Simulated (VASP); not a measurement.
Here is a VASP 6.6.1 calculation.

Contents of INCAR:

```
ALGO = Normal ; DIPOL = 0.5 0.5 0.348
EDIFF = 1E-6 ; EDIFFG = -0.025
ENCUT = 520 ; GGA = PE
IBRION = 2 ; IDIPOL = 3
ISIF = 2 ; ISMEAR = 0
LASPH = True ; LCHARG = False
LDIPOL = True ; LREAL = False
LWAVE = False ; NELM = 60
NSW = 36 ; PREC = Accurate
SIGMA = 0.1
```

File KPOINTS:

```
k-points
0
Gamma
  10 10 1
```

Contents of POSCAR:

```
Ir3O
1.0
    2.7367600872      0.0000000000      0.0000000000
    0.0000000000      2.7367600872      0.0000000000
    0.0000000000      0.0000000000     19.1883373425
Ir O
3 1
Selective dynamics
Direct
    0.5000000000      0.5000000000      0.2084599582  F F F
    0.0000000000      0.0000000000      0.3045662601  F F F
    0.5000000000      0.5000000000      0.4006776202  F F F
    0.5000000000      0.8333333333      0.4800423451  F F T
```

Potentials or basis: VASP PAW PBE potentials, release 64 (Ir, O).

Run with:

```bash
$ cat potpaw_PBE.64/Ir/POTCAR potpaw_PBE.64/O/POTCAR > POTCAR
$ mpirun -np 1 vasp_std > vasp.out
```

Task: Predict the band gap on the k mesh.

Result: Zero (an odd number of electrons rules out a gap without spin polarisation).

Task: Predict the energy gained by relaxing.

Result: 4.0 meV/atom.

Final structure:
```yaml
crystal:
  lattice:
    - [2.73676, 0.00000, 0.00000]
    - [0.00000, 2.73676, 0.00000]
    - [0.00000, 0.00000, 19.18834]
  atoms:
    - { symbol: Ir, position: [0.50000, 0.50000, 0.20846] }
    - { symbol: Ir, position: [0.00000, 0.00000, 0.30457] }
    - { symbol: Ir, position: [0.50000, 0.50000, 0.40068] }
    - { symbol: O, position: [0.50000, 0.83333, 0.48176] }
```

Caveat: spin-orbit coupling is left out, which moves the levels of the heavy elements.

Time and hardware: the PBE relaxation behind this (4 atoms in its input) needed 4.7 min of wall time on one MPI rank of Intel Xeon 8481C. The host was shared with other jobs, which can slow a run.
